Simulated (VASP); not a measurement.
Set up this calculation in VASP 6.6.1, as the native input.

- Task: relaxation of cell and atoms
- Functional: PBE
- Potentials or basis: VASP PAW PBE potentials, release 64 (Bi_d, As)
- Cutoff: 500 eV
- k mesh: 6 × 6 × 6
- Occupations: gaussian, width 0.2 eV
- Spin: no spin polarisation
- Dipole correction: no
- Further INCAR settings: ALGO = Normal; EDIFF = 1e-07; IBRION = 2; EDIFFG = -0.08; NSW = 36; ISIF = 3

The structure of BiAs lies in POSCAR:

```
BiAs
1.0
    0.0000000000      2.9197878800      2.9197878800
    2.9197878800      0.0000000000      2.9197878800
    2.9197878800      2.9197878800      0.0000000000
Bi As
1 1
Direct
    0.5000000000      0.5000000000      0.5000000000
    0.0000000000      0.0000000000      0.0000000000
```

The cell was generated, and may not be a known phase.

The input as run:

INCAR

```
SYSTEM = BiAs
  PREC = Accurate
  ENCUT = 500
  EDIFF = 1E-7
  ISMEAR = 0
  SIGMA = 0.2
  LREAL = .FALSE.
  LASPH = .TRUE.
  NELM = 120
  ALGO = Normal
  ISIF = 3
  LWAVE = .FALSE.
  LCHARG = .FALSE.
  GGA = PE
  IBRION = 2
  NSW = 36
  EDIFFG = -0.08
  GGA_COMPAT = .FALSE.
  NELMIN = 4
```

KPOINTS

```
Automatic mesh
0
G
  6 6 6
  0 0 0
```

Potentials or basis: VASP PAW PBE potentials, release 64 (Bi_d, As).

The run is started by

```sh
$ cat potpaw_PBE.64/Bi_d/POTCAR potpaw_PBE.64/As/POTCAR > POTCAR
$ mpirun -np 1 vasp_std > vasp.out
```

It gave:

- Relaxed volume: 27.53 Å³/atom
- Relaxed cell: a = 4.270 Å, b = 4.270 Å, c = 4.270 Å, α = 60.00°, β = 60.00°, γ = 60.00°
- Space group after relaxing (to 0.1 Å): Fm-3m (No. 225)
- Energy gained by relaxing: 57.5 meV/atom
- Ionic steps: 3
- Pressure after relaxing: 0.0 GPa
- Band gap on the k mesh: 0.08 eV (least direct gap 0.15 eV)

Caveat: the smearing spreads over this small gap; spin-orbit coupling is left out, which moves the levels of the heavy elements.

It took 45 s on 1 thread of Intel Xeon 8481C (shared host), peak memory 0.17 GiB.
